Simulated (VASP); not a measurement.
# CF4 in VASP: notebook

Runs on CF4. Level: LDA. Tasks: single point.

All numbers are computed with VASP 6.6.1; they aren't measurements. Logs are shortened: lines on timing, memory, paths and dates and some standing lists are left out, and cuts for length are marked.

## Step 1: The cell of the first run

The cell holds a disordered packing, 40 atoms: a = 8.996 Å, b = 8.996 Å, c = 8.996 Å, α = 90.00°, β = 90.00°, γ = 90.00°.

## Step 2: Single point, LDA

INCAR

```
ALGO = Normal
EDIFF = 1E-6
ENCUT = 1010
GGA_COMPAT = F
ISIF = 2
ISMEAR = -1
LASPH = T
LCHARG = F
LREAL = Auto
LWAVE = F
NBANDS = 154
NELM = 120
PREC = Accurate
SIGMA = 0.05
```

KPOINTS

```
k-points
0
Gamma
  1 1 1
```

POSCAR

```
CF4
1.0
    8.9958830000      0.0000000000      0.0000000000
    0.0000000000      8.9958830000      0.0000000000
    0.0000000000      0.0000000000      8.9958830000
C F
8 32
Direct
    0.3527969681      0.1338140565      0.5282395401
    0.3459322643      0.5224574510      0.8963032184
    0.8776757574      0.5360615254      0.9059747450
   -0.0023132872      0.7596505531      0.3887377238
    0.6726022552      0.3418190055      0.2558379177
    0.5413897906      0.8185747510      0.2656007881
    0.1702027449      0.0943329746      0.9405173358
    0.7107391528      0.9646065582      0.7474692065
    0.4472980898      0.1988966143      0.6196571684
    0.3385833750     -0.0072116471      0.5645042897
    0.2226960055      0.2004177641      0.5375146070
    0.4034114034      0.1440457428      0.3907067012
    0.2396849605      0.6096774069      0.9473893928
    0.4194401614      0.4639901048      1.0087626828
    0.2861967683      0.4152590014      0.8153708194
    0.4376049979      0.6009160448      0.8130176805
    0.9223503795      0.6603054044      0.9699589485
    0.9537155404      0.4231178020      0.9613272383
    0.7341609080      0.5157756435      0.9316607402
    0.9001410062      0.5443938308      0.7610137948
    0.1106100601      0.8289022101      0.4516301573
    0.0474438334      0.6709256976      0.2832715119
   -0.0735436851      0.6807208922      0.4895988290
   -0.0936360100      0.8584807046      0.3304431301
    0.5472324973      0.4060517479      0.2960877474
    0.7124872655      0.2440846980      0.3575303906
    0.6541972776      0.2740381607      0.1274312513
    0.7774212339      0.4439900695      0.2428203202
    0.5512892119      0.7033792476      0.1742782495
    0.6045650664      0.7853829119      0.3937916301
    0.6096438418      0.9340627976      0.2061305387
    0.3994720593      0.8505503676      0.2879239301
    0.2449355248      0.1867067418      1.0267204910
    0.0915916691      0.0027416023      1.0237388105
    0.0802050421      0.1699024412      0.8530979141
    0.2645691098      0.0171822696      0.8584222325
    0.7503862166      1.0564470517      0.8545162002
    0.5692341347      0.9292418775      0.7631342610
    0.7310776406      1.0291207986      0.6170077407
    0.7928227682      0.8430145242      0.7546539250
```

Potentials or basis: VASP PAW LDA potentials, release 64 (C_h, F_h).

Launch:

```bash
$ cat potpaw_LDA.64/C_h/POTCAR potpaw_LDA.64/F_h/POTCAR > POTCAR
$ mpirun -np 1 vasp_gam > vasp.out
```

OUTCAR:

```text
EDIFF = 1E-6
   ENCUT = 1010
   ISIF = 2
   ISMEAR = -1
   LASPH = T
   LREAL = Auto
   NELM = 120
   PREC = Accurate

 ion  position               nearest neighbor table
   1  0.353  0.134  0.528-  10 1.32  11 1.32   9 1.32  12 1.32
   2  0.346  0.522  0.896-  14 1.32  16 1.32  13 1.32  15 1.32
   3  0.878  0.536  0.906-  17 1.32  20 1.32  18 1.32  19 1.32
   4  0.998  0.760  0.389-  22 1.32  23 1.32  21 1.32  24 1.32
   5  0.673  0.342  0.256-  27 1.32  25 1.32  26 1.32  28 1.32
   6  0.541  0.819  0.266-  30 1.32  31 1.32  32 1.32  29 1.33
   7  0.170  0.094  0.941-  35 1.32  34 1.32  33 1.32  36 1.32
   8  0.711  0.965  0.747-  37 1.32  38 1.32  40 1.32  39 1.32
   9  0.447  0.199  0.620-   1 1.32
  10  0.339  0.993  0.565-   1 1.32
  11  0.223  0.200  0.538-   1 1.32
  12  0.403  0.144  0.391-   1 1.32
  13  0.240  0.610  0.947-   2 1.32
  14  0.419  0.464  0.009-   2 1.32
[... 24 lines left out ...]
  39  0.731  0.029  0.617-   8 1.32
  40  0.793  0.843  0.755-   8 1.32

  LATTYP: Found a simple cubic cell.
 ALAT       =     8.9958830000

  Lattice vectors:

 A1 = (   8.9958830000,   0.0000000000,   0.0000000000)
 A2 = (   0.0000000000,   8.9958830000,   0.0000000000)
 A3 = (   0.0000000000,   0.0000000000,   8.9958830000)

Analysis of symmetry for initial positions (statically):
=====================================================================
 Subroutine PRICEL returns:
 Original cell was already a primitive cell.

 Routine SETGRP: Setting up the symmetry group for a
 simple cubic supercell.

 Subroutine GETGRP returns: Found  1 space group operations
 (whereof  1 operations were pure point group operations)
 out of a pool of 48 trial point group operations.

The static configuration has the point symmetry C_1 .

Analysis of symmetry for dynamics (positions and initial velocities):
=====================================================================
 Subroutine PRICEL returns:
 Original cell was already a primitive cell.

 Routine SETGRP: Setting up the symmetry group for a
 simple cubic supercell.

 Subroutine GETGRP returns: Found  1 space group operations
 (whereof  1 operations were pure point group operations)
 out of a pool of 48 trial point group operations.

The dynamic configuration has the point symmetry C_1 .

 Subroutine INISYM returns: Found  1 space group operations
 (whereof  1 operations are pure point group operations),
 and found     1 'primitive' translations

----------------------------------------------------------------------------------------

                                     Primitive cell

  volume of cell :     728.0000

  direct lattice vectors                    reciprocal lattice vectors
     8.995883000  0.000000000  0.000000000     0.111161962  0.000000000  0.000000000
     0.000000000  8.995883000  0.000000000     0.000000000  0.111161962  0.000000000
     0.000000000  0.000000000  8.995883000     0.000000000  0.000000000  0.111161962

  length of vectors
     8.995883000  8.995883000  8.995883000     0.111161962  0.111161962  0.111161962

  position of ions in fractional coordinates (direct lattice)
     0.352796968  0.133814057  0.528239540
     0.345932264  0.522457451  0.896303218
     0.877675757  0.536061525  0.905974745
     0.997686713  0.759650553  0.388737724
     0.672602255  0.341819005  0.255837918
     0.541389791  0.818574751  0.265600788
[... 32 lines left out ...]
     0.731077641  0.029120799  0.617007741
     0.792822768  0.843014524  0.754653925

  ion indices of the primitive-cell ions
   primitive index   ion index
                 1           1
                 2           2
                 3           3
                 4           4
                 5           5
                 6           6
[... 32 lines left out ...]
                39          39
                40          40

----------------------------------------------------------------------------------------

 KPOINTS: k-points

Automatic generation of k-mesh.
 Grid dimensions read from file:
 generate k-points for:    1    1    1

 Generating k-lattice:

  Cartesian coordinates                     Fractional coordinates (reciprocal lattice)
     0.111161962  0.000000000  0.000000000     1.000000000  0.000000000  0.000000000
     0.000000000  0.111161962  0.000000000     0.000000000  1.000000000  0.000000000
     0.000000000  0.000000000  0.111161962     0.000000000  0.000000000  1.000000000

  Length of vectors
     0.111161962  0.111161962  0.111161962

  Shift w.r.t. Gamma in fractional coordinates (k-lattice)
     0.000000000  0.000000000  0.000000000

 Subroutine IBZKPT returns following result:
 ===========================================

 Found      1 irreducible k-points:

 Following reciprocal coordinates:
            Coordinates               Weight
  0.000000  0.000000  0.000000      1.000000
   k-points           NKPTS =      1   k-points in BZ     NKDIM =      1   number of bands    NBANDS=    154
   number of dos      NEDOS =    301   number of ions     NIONS =     40
   total plane-waves  NPLWV = 884736
   dimension x,y,z NGX =    96 NGY =   96 NGZ =   96
   dimension x,y,z NGXF=   192 NGYF=  192 NGZF=  192
   ions per type =               8  32
   NGX,Y,Z   is equivalent  to a cutoff of  17.74, 17.74, 17.74 a.u.
   NGXF,Y,Z  is equivalent  to a cutoff of  35.48, 35.48, 35.48 a.u.
 SYSTEM =  unknown system
   PREC   = accura    normal or accurate (medium, high low for compatibility)
   ISTART =      0    job   : 0-new  1-cont  2-samecut
   ICHARG =      2    charge: 1-file 2-atom 10-const
   ISPIN  =      1    spin polarized calculation?
   LNONCOLLINEAR =      F non collinear calculations
   LSORBIT =      F    spin-orbit coupling
   LASPH  =      T    aspherical Exc in radial PAW
   ENCUT  = 1010.0 eV  74.23 Ry    8.62 a.u.  23.31 23.31 23.31*2*pi/ulx,y,z
   NELM   =    120;   NELMIN=  2; NELMDL= -5     # of ELM steps
   EDIFF  = 0.1E-05   stopping-criterion for ELM
   LREAL  =      T    real-space projection
   EDIFFG = 0.1E-04   stopping-criterion for IOM
   NSW    =      0    number of steps for IOM
   IBRION =     -1    ionic relax: 0-MD 1-quasi-New 2-CG
   NFREE  =      0    steps in history (QN), initial steepest desc. (CG)
   ISIF   =      2    stress and relaxation
   ISYM   =      2    0-nonsym 1-usesym 2-fastsym
   POTIM  = 0.5000    time-step for ionic-motion
   TEBEG  =    0.0;   TEEND  =   0.0 temperature during run
   PSTRESS=    0.0 pullay stress
   NELECT =     256.0000    total number of electrons
   NUPDOWN=      -1.0000    fix difference up-down
   EMIN   =  10.00;   EMAX   =-10.00  energy-range for DOS
   EFERMI =   0.00;   METHOD = LEGACY
   ISMEAR =    -1;   SIGMA  =   0.05  broadening in eV -4-tet -1-fermi 0-gaus
   EFERMI_NEDOS =   21; number of points for ismear=-14 and -15
   IALGO  =     38    algorithm
   IMIX   =      4    mixing-type and parameters
     AMIX     =   0.40;   BMIX     =  1.00
     AMIX_MAG =   1.60;   BMIX_MAG =  1.00
  volume/ion in A,a.u.               =      18.20       122.82
  Fermi-wavevector in a.u.,A,eV,Ry     =   1.155521  2.183617 18.166878  1.335228
  Thomas-Fermi vector in A             =   2.292148
   LORBIT       =      0    0 simple, 1 ext, 2 COOP (PROOUT), +10 PAW based schemes
   GGA     = CA    functional components
   LHFCALC =     F    Hartree Fock is set to
   AEXX    =    0.0000 exact exchange contribution
   IVDW    =     0    specifies the selected vdW correction
   LEPSILON=     F    determine dielectric tensor
   LRPA    =     F    only Hartree local field effects (RPA)
 non-spin polarized calculation
  energy-cutoff  :     1010.00
  volume of cell :      728.00
 maximum number of plane-waves:     26462
 NGX is ok and might be reduce to    96
   NGX = 47   NGY = 47   NGZ = 47

 number of electron     256.0000004 magnetization

 Free energy of the ion-electron system (eV)
  ---------------------------------------------------
  ext. energy  EPLUGINS =         0.00000000
  ---------------------------------------------------
  free energy    TOTEN  =      -230.44488451 eV

  energy without entropy =     -230.44488451  energy(sigma->0) =     -230.44488451

 E-fermi :  -4.7235     XC(G=0):  -6.9661

 val. band max:       -6.1032465115   @ k =   0.0000   0.0000   0.0000
 cond. band min:       2.7282784486   @ k =   0.0000   0.0000   0.0000
 fundamental gap:      8.8315249600
 Fermi energy:        -4.7235336896

 k-point     1 :       0.0000    0.0000    0.0000
  band No.  band energies     occupation
      1     -30.6036      2.00000
      2     -30.5691      2.00000
      3     -30.5586      2.00000
      4     -30.5554      2.00000
      5     -30.5472      2.00000
      6     -30.5357      2.00000
[... 132 lines left out ...]
    139       6.0690      0.00000
    140       6.1404      0.00000
 [bands above 140 left out]

------------------------ aborting loop because EDIFF is reached ----------------------------------------

  FORCE on cell =-STRESS in cart. coord.  units (eV):
  Direction    XX          YY          ZZ          XY          YZ          ZX
  --------------------------------------------------------------------------------------
  -------------------------------------------------------------------------------------
  Total       -0.5814080     -0.0770783     -0.3677611     -0.2732967     -0.2102941      0.0924120
  in kB       -1.2795586     -0.1696333     -0.8093659     -0.6014695     -0.4628137      0.2033797
  external PRESSURE =      -0.7528526 kB  Pullay stress =       0.0000000 kB

 VOLUME and BASIS-vectors are now :
 -----------------------------------------------------------------------------
  energy-cutoff  :     1010.00
  volume of cell :      728.00
      direct lattice vectors                 reciprocal lattice vectors
     8.995883000  0.000000000  0.000000000     0.111161962  0.000000000  0.000000000
     0.000000000  8.995883000  0.000000000     0.000000000  0.111161962  0.000000000
     0.000000000  0.000000000  8.995883000     0.000000000  0.000000000  0.111161962

 POSITION                                       TOTAL-FORCE (eV/Angst)
 -----------------------------------------------------------------------------------
      3.17372      1.20378      4.75198         0.017163      0.018496     -0.015944
      3.11197      4.69997      8.06304         0.010476     -0.017358     -0.050362
      7.89547      4.82235      8.15004        -0.022472     -0.013597     -0.000435
      8.97507      6.83373      3.49704        -0.003914     -0.009874     -0.009650
      6.05065      3.07496      2.30149         0.013824      0.017541      0.026206
      4.87028      7.36380      2.38931        -0.084804     -0.043498     -0.049201
[... 32 lines left out ...]
      6.57669      0.26197      5.55053        -0.009765      0.016777     -0.039930
      7.13214      7.58366      6.78878         0.038733     -0.079930     -0.018703
 -----------------------------------------------------------------------------------
    total drift:                               -0.009880      0.005518      0.024097

  FREE ENERGIE OF THE ION-ELECTRON SYSTEM (eV)
  ---------------------------------------------------
  free  energy   TOTEN  =      -230.4448845148 eV

  energy  without entropy=     -230.4448845148  energy(sigma->0) =     -230.44488451
```

Wall time 5.6 min (1 thread of AMD EPYC 7R13 (Zen 3), shared host); peak memory 0.95 GiB.

What came out:

- Free energy: -230.4449 eV
- Pressure: -0.1 GPa
- Largest force: 0.178 eV/Å
- Band gap on the k mesh: 8.83 eV

Forces on the atoms (eV/Å):
```
C    0.017  0.018 -0.016
C    0.010 -0.017 -0.050
C   -0.022 -0.014  0.000
C   -0.004 -0.010 -0.010
C    0.014  0.018  0.026
C   -0.085 -0.043 -0.049
C    0.042 -0.032  0.015
C   -0.022 -0.007 -0.049
F    0.114  0.069  0.103
F   -0.003 -0.153  0.012
F   -0.141  0.062  0.012
F    0.031  0.012 -0.110
F   -0.125  0.082  0.054
F    0.068 -0.070  0.078
F   -0.018 -0.043 -0.044
F    0.078  0.056 -0.047
F   -0.038  0.030  0.028
F   -0.027 -0.010 -0.028
F    0.058  0.045  0.003
F    0.033 -0.010  0.058
F    0.117  0.074  0.066
F    0.040 -0.096 -0.126
F   -0.087 -0.070  0.101
F   -0.101  0.113 -0.080
F   -0.136  0.073  0.041
F    0.042 -0.102  0.117
F   -0.026 -0.090 -0.151
F    0.115  0.103 -0.008
F    0.019  0.073  0.054
F    0.006 -0.046  0.045
F   -0.043  0.030 -0.025
F    0.102 -0.031 -0.065
F    0.016  0.041  0.037
F   -0.061 -0.103  0.084
F   -0.060  0.073 -0.094
F    0.056 -0.025 -0.016
F    0.044  0.098  0.079
F   -0.052 -0.037  0.013
F   -0.010  0.017 -0.040
F    0.039 -0.080 -0.019
```

Caveat: the k points lie up to 0.70 Å⁻¹ apart.

[end of part 1 of 3]
